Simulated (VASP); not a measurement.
# TmF (P4/mmm) in VASP: single point with PBE

Aim: the single point of TmF with PBE.

Everything below comes from runs of VASP 6.6.1. Logs are shortened: lines on timing, memory, paths and dates and some standing lists are left out, and cuts for length are marked.

**1. The cell of the first run**

It takes space group P4/mmm (No. 123, tetragonal). The conventional cell has a = 3.444 Å, b = 3.444 Å, c = 4.237 Å, α = 90.00°, β = 90.00°, γ = 90.00°. Within 2.8 Å of Tm (site symmetry 4/mmm) lie 2 F at 2.12 Å. Within 2.8 Å of F (site symmetry 4/mmm) lie 2 Tm at 2.12 Å.

The cell was generated, and may not be a known phase.

**2. Single point, PBE**

File INCAR:

```
SYSTEM = TmF
ALGO = All
EDIFF = 1E-6
ENCUT = 800
GGA = PE
GGA_COMPAT = .False.
ISEARCH = 1
ISIF = 2
ISMEAR = 0
KPAR = 4
LASPH = .True.
LCHARG = .True.
LMAXMIX = 6
LREAL = .False.
LVHAR = .True.
LWAVE = .False.
NBANDS = 22
NELM = 300
PREC = Accurate
SIGMA = 0.1
```

File KPOINTS:

```
k-points
0
Gamma
  6 6 4
  0 0 0
```

File POSCAR:

```
TmF
1.0
    3.4440175459      0.0000000000      0.0000000000
    0.0000000000      3.4440175459      0.0000000000
    0.0000000000      0.0000000000      4.2368093661
Tm F
1 1
Direct
    0.5000000000      0.5000000000      0.5000000000
    0.5000000000      0.5000000000      0.0000000000
```

Potentials or basis: VASP PAW PBE potentials, release 64 (Tm, F).

The run is started by

```
$ cat potpaw_PBE.64/Tm/POTCAR potpaw_PBE.64/F/POTCAR > POTCAR
$ mpirun -np 4 vasp_std > vasp.out
```

OUTCAR:

```text
SYSTEM = TmF
   EDIFF = 1E-6
   ENCUT = 800
   GGA = PE
   ISIF = 2
   ISMEAR = 0
   LASPH = .True.
   LREAL = .False.
   NELM = 300
   PREC = Accurate

 ion  position               nearest neighbor table
   1  0.500  0.500  0.500-   2 2.12   2 2.12
   2  0.500  0.500  0.000-   1 2.12   1 2.12

  LATTYP: Found a simple tetragonal cell.
 ALAT       =     3.4440175459
 C/A-ratio  =     1.2301938970

  Lattice vectors:

 A1 = (   3.4440175459,   0.0000000000,   0.0000000000)
 A2 = (   0.0000000000,   3.4440175459,   0.0000000000)
 A3 = (   0.0000000000,   0.0000000000,   4.2368093661)

Analysis of symmetry for initial positions (statically):
=====================================================================
 Subroutine PRICEL returns:
 Original cell was already a primitive cell.

 Routine SETGRP: Setting up the symmetry group for a
 simple tetragonal supercell.

 Subroutine GETGRP returns: Found 16 space group operations
 (whereof 16 operations were pure point group operations)
 out of a pool of 16 trial point group operations.

The static configuration has the point symmetry D_4h.

Analysis of symmetry for dynamics (positions and initial velocities):
=====================================================================
 Subroutine PRICEL returns:
 Original cell was already a primitive cell.

 Routine SETGRP: Setting up the symmetry group for a
 simple tetragonal supercell.

 Subroutine GETGRP returns: Found 16 space group operations
 (whereof 16 operations were pure point group operations)
 out of a pool of 16 trial point group operations.

The dynamic configuration has the point symmetry D_4h.

 Subroutine INISYM returns: Found 16 space group operations
 (whereof 16 operations are pure point group operations),
 and found     1 'primitive' translations

----------------------------------------------------------------------------------------

                                     Primitive cell

  volume of cell :      50.2539

  direct lattice vectors                    reciprocal lattice vectors
     3.444017546  0.000000000  0.000000000     0.290358567  0.000000000  0.000000000
     0.000000000  3.444017546  0.000000000     0.000000000  0.290358567  0.000000000
     0.000000000  0.000000000  4.236809366     0.000000000  0.000000000  0.236026669

  length of vectors
     3.444017546  3.444017546  4.236809366     0.290358567  0.290358567  0.236026669

  position of ions in fractional coordinates (direct lattice)
     0.500000000  0.500000000  0.500000000
     0.500000000  0.500000000  0.000000000

  ion indices of the primitive-cell ions
   primitive index   ion index
                 1           1
                 2           2

----------------------------------------------------------------------------------------

 KPOINTS: k-points

Automatic generation of k-mesh.
 Grid dimensions read from file:
 generate k-points for:    6    6    4

 Generating k-lattice:

  Cartesian coordinates                     Fractional coordinates (reciprocal lattice)
     0.048393095  0.000000000  0.000000000     0.166666667  0.000000000  0.000000000
     0.000000000  0.048393095  0.000000000     0.000000000  0.166666667  0.000000000
     0.000000000  0.000000000  0.059006667     0.000000000  0.000000000  0.250000000

  Length of vectors
     0.048393095  0.048393095  0.059006667

  Shift w.r.t. Gamma in fractional coordinates (k-lattice)
     0.000000000  0.000000000  0.000000000

 Subroutine IBZKPT returns following result:
 ===========================================

 Found     30 irreducible k-points:

 Following reciprocal coordinates:
            Coordinates               Weight
  0.000000  0.000000  0.000000      1.000000
  0.166667  0.000000  0.000000      4.000000
  0.333333  0.000000  0.000000      4.000000
  0.500000  0.000000  0.000000      2.000000
  0.166667  0.166667  0.000000      4.000000
  0.333333  0.166667  0.000000      8.000000
[... 16 lines left out ...]
  0.333333  0.000000  0.500000      4.000000
  0.500000  0.000000  0.500000      2.000000
 [... further k-points ...]
   k-points           NKPTS =     30   k-points in BZ     NKDIM =     30   number of bands    NBANDS=     22
   number of dos      NEDOS =    301   number of ions     NIONS =      2
   total plane-waves  NPLWV =  40960
   dimension x,y,z NGX =    32 NGY =   32 NGZ =   40
   dimension x,y,z NGXF=    64 NGYF=   64 NGZF=   80
   ions per type =               1   1
   NGX,Y,Z   is equivalent  to a cutoff of  15.45, 15.45, 15.70 a.u.
   NGXF,Y,Z  is equivalent  to a cutoff of  30.89, 30.89, 31.39 a.u.
 SYSTEM =  TmF
   PREC   = accura    normal or accurate (medium, high low for compatibility)
   ISTART =      0    job   : 0-new  1-cont  2-samecut
   ICHARG =      2    charge: 1-file 2-atom 10-const
   ISPIN  =      1    spin polarized calculation?
   LNONCOLLINEAR =      F non collinear calculations
   LSORBIT =      F    spin-orbit coupling
   LASPH  =      T    aspherical Exc in radial PAW
   ENCUT  =  800.0 eV  58.80 Ry    7.67 a.u.   7.94  7.94  9.77*2*pi/ulx,y,z
   NELM   =    300;   NELMIN=  2; NELMDL= -5     # of ELM steps
   EDIFF  = 0.1E-05   stopping-criterion for ELM
   LREAL  =      F    real-space projection
   EDIFFG = 0.1E-04   stopping-criterion for IOM
   NSW    =      0    number of steps for IOM
   IBRION =     -1    ionic relax: 0-MD 1-quasi-New 2-CG
   NFREE  =      0    steps in history (QN), initial steepest desc. (CG)
   ISIF   =      2    stress and relaxation
   ISYM   =      2    0-nonsym 1-usesym 2-fastsym
   POTIM  = 0.5000    time-step for ionic-motion
   TEBEG  =    0.0;   TEEND  =   0.0 temperature during run
   PSTRESS=    0.0 pullay stress
   NELECT =      30.0000    total number of electrons
   NUPDOWN=      -1.0000    fix difference up-down
   EMIN   =  10.00;   EMAX   =-10.00  energy-range for DOS
   EFERMI =   0.00;   METHOD = LEGACY
   ISMEAR =     0;   SIGMA  =   0.10  broadening in eV -4-tet -1-fermi 0-gaus
   EFERMI_NEDOS =   21; number of points for ismear=-14 and -15
   IALGO  =     58    algorithm
   IMIX   =      4    mixing-type and parameters
     AMIX     =   0.40;   BMIX     =  1.00
     AMIX_MAG =   1.60;   BMIX_MAG =  1.00
  volume/ion in A,a.u.               =      25.13       169.56
  Fermi-wavevector in a.u.,A,eV,Ry     =   1.378453  2.604899 25.852883  1.900133
  Thomas-Fermi vector in A             =   2.503513
   LORBIT       =      0    0 simple, 1 ext, 2 COOP (PROOUT), +10 PAW based schemes
   GGA     = PE    functional components
   LHFCALC =     F    Hartree Fock is set to
   AEXX    =    0.0000 exact exchange contribution
   IVDW    =     0    specifies the selected vdW correction
   LEPSILON=     F    determine dielectric tensor
   LRPA    =     F    only Hartree local field effects (RPA)
 non-spin polarized calculation
 Gauss-broadening in eV      SIGMA  =   0.10
  energy-cutoff  :      800.00
  volume of cell :       50.25
 maximum number of plane-waves:      2624
 NGX is ok and might be reduce to    32

 number of electron      30.0000007 magnetization

 Free energy of the ion-electron system (eV)
  ---------------------------------------------------
  ext. energy  EPLUGINS =         0.00000000
  ---------------------------------------------------
  free energy    TOTEN  =       -10.00262344 eV

  energy without entropy =       -9.90110624  energy(sigma->0) =       -9.95186484

 E-fermi :   1.2102     XC(G=0):  -8.6958

 val. band max:        1.2059127698   @ k =   0.3333   0.0000   0.0000
 cond. band min:       1.2153378668   @ k =   0.3333   0.1667   0.0000
 fundamental gap:      0.0094250971
 Fermi energy:         1.2101898011

 k-point     1 :       0.0000    0.0000    0.0000
  band No.  band energies     occupation
      1     -48.6890      2.00000
      2     -23.6685      2.00000
      3     -22.2744      2.00000
      4     -21.9732      2.00000
      5     -21.9732      2.00000
      6      -4.5750      2.00000
[... 14 lines left out ...]
     21       7.7460      0.00000
     22       8.0143      0.00000

 k-point     2 :       0.1667    0.0000    0.0000
  band No.  band energies     occupation
      1     -48.6843      2.00000
      2     -23.6594      2.00000
      3     -22.2641      2.00000
      4     -22.0776      2.00000
      5     -21.9644      2.00000
      6      -4.7300      2.00000
[... 14 lines left out ...]
     21       6.8932      0.00000
     22       9.4671      0.00000

 k-point     3 :       0.3333    0.0000    0.0000
  band No.  band energies     occupation
      1     -48.6751      2.00000
      2     -23.6408      2.00000
      3     -22.2801      2.00000
      4     -22.2433      2.00000
      5     -21.9466      2.00000
      6      -5.0290      2.00000
[... 14 lines left out ...]
     21       7.7699      0.00000
     22       9.0661      0.00000

 k-point     4 :       0.5000    0.0000    0.0000
  band No.  band energies     occupation
      1     -48.6705      2.00000
      2     -23.6314      2.00000
      3     -22.3785      2.00000
      4     -22.2329      2.00000
      5     -21.9377      2.00000
      6      -5.1614      2.00000
[... 14 lines left out ...]
     21       8.3020      0.00000
     22       9.3724      0.00000

 k-point     5 :       0.1667    0.1667    0.0000
  band No.  band energies     occupation
      1     -48.6798      2.00000
      2     -23.6504      2.00000
      3     -22.2539      2.00000
      4     -22.0716      2.00000
      5     -22.0637      2.00000
      6      -4.7416      2.00000
[... 417 lines left out ...]
 k-point    22 :       0.1667    0.0000    0.5000
  band No.  band energies     occupation
      1     -48.6801      2.00000
      2     -24.9598      2.00000
      3     -22.0671      2.00000
      4     -21.9547      2.00000
      5     -20.2477      2.00000
      6      -6.5372      2.00000
[... 14 lines left out ...]
     21       7.8121      0.00000
     22      11.0486      0.00000

 k-point    23 :       0.3333    0.0000    0.5000
  band No.  band energies     occupation
      1     -48.6709      2.00000
      2     -24.9363      2.00000
      3     -22.2679      2.00000
      4     -21.9372      2.00000
      5     -20.2365      2.00000
      6      -6.4920      2.00000
[... 14 lines left out ...]
     21       8.0193      0.00000
     22       9.6172      0.00000

 k-point    24 :       0.5000    0.0000    0.5000
  band No.  band energies     occupation
      1     -48.6663      2.00000
      2     -24.9245      2.00000
      3     -22.3652      2.00000
      4     -21.9283      2.00000
      5     -20.2309      2.00000
      6      -6.4706      2.00000
[... 14 lines left out ...]
     21       8.1351      0.00000
     22       9.7006      0.00000

 [... further k-points ...]

------------------------ aborting loop because EDIFF is reached ----------------------------------------

  FORCE on cell =-STRESS in cart. coord.  units (eV):
  Direction    XX          YY          ZZ          XY          YZ          ZX
  --------------------------------------------------------------------------------------
  -------------------------------------------------------------------------------------
  Total        0.9139597      0.9139597      3.5449525      0.0000000      0.0000000      0.0000000
  in kB       29.1385545     29.1385545    113.0189769      0.0000000      0.0000000      0.0000000
  external PRESSURE =      57.0986953 kB  Pullay stress =       0.0000000 kB

 VOLUME and BASIS-vectors are now :
 -----------------------------------------------------------------------------
  energy-cutoff  :      800.00
  volume of cell :       50.25
      direct lattice vectors                 reciprocal lattice vectors
     3.444017546  0.000000000  0.000000000     0.290358567  0.000000000  0.000000000
     0.000000000  3.444017546  0.000000000     0.000000000  0.290358567  0.000000000
     0.000000000  0.000000000  4.236809366     0.000000000  0.000000000  0.236026669

 POSITION                                       TOTAL-FORCE (eV/Angst)
 -----------------------------------------------------------------------------------
      1.72201      1.72201      2.11840         0.000000      0.000000      0.000000
      1.72201      1.72201      0.00000         0.000000      0.000000      0.000000
 -----------------------------------------------------------------------------------
    total drift:                                0.000000     -0.000000     -0.000000

  FREE ENERGIE OF THE ION-ELECTRON SYSTEM (eV)
  ---------------------------------------------------
  free  energy   TOTEN  =       -10.0026234385 eV

  energy  without entropy=       -9.9011229347  energy(sigma->0) =       -9.95187319
```

It took 1.8 min on 4 MPI ranks of AMD EPYC 7R43 (Zen 3), shared host; peak memory 0.27 GiB.

Results:

| Item | Value |
| --- | --- |
| Free energy | -10.0026 eV |
| Pressure | 5.7 GPa |
| Band gap on the k mesh | zero (bands 15 and 16 overlap by 0.15 eV) |

Stress tensor (GPa, compression positive):
```
 2.91  0.00  0.00
 0.00  2.91  0.00
 0.00  0.00 11.30
```

Caveat: the k points lie up to 0.37 Å⁻¹ apart; spin-orbit coupling is left out, which moves the levels of the heavy elements; the run has no spin polarisation; semilocal functionals describe open f shells poorly, which spoils levels, moments and volumes. Spin polarisation is off, so any magnetic state and its effect on volume and gap are missing.
